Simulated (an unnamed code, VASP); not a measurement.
# Li in VASP and in the unnamed code

```
CELL_PARAMETERS angstrom
-1.41556 1.41556 1.33222
1.41556 -1.41556 1.33222
1.41556 1.41556 -1.33222
ATOMIC_POSITIONS crystal
Li 0.00000 0.00000 0.00000
```

Alike in both runs: task relaxation of cell and atoms; functional PBEsol; k mesh 10 × 10 × 10; occupations gaussian, width 0.1 eV; no spin polarisation.

|  | VASP | unnamed code |
| --- | --- | --- |
| version | VASP 6.6.1 | unnamed code |
| potentials or method | VASP PAW PBE potentials, release 64 (Li_sv) | scalar-relativistic, plane waves, PAW |
| plane-wave cutoff (eV) | 750 | 420 |
| valence electrons in the cell | 3 | 3 |

```csv
,VASP,unnamed code,unnamed code less VASP
"gap on the k mesh at the Fermi level, each at its own relaxed structure (eV)",none,none,-
relaxed volume (Å³/atom),19.76,20.06,+0.293
relaxed length of the cell vector where the two differ most in proportion (Å),2.953,2.968,+0.0149
```

VASP's potentials were made for PBE, not for PBEsol. A gap of «none» marks a metal or a gap that the smearing closes.

Noted on VASP's run: the volume moved by over 15 %.

How long it took:

- unnamed code: 3.6 s of wall time on 1 thread of an Intel Xeon 6975P-C (Granite Rapids), started by `dft run input.yaml --threads 1 --pin off --max-ram 2560MiB --backend cpu --events-out ev --progress --plain --runs-dir out`.

Each run was timed once on a host shared with other jobs, which can slow it. The unnamed code's time covers its whole relaxation, of 9 steps. The unnamed code was a development build.
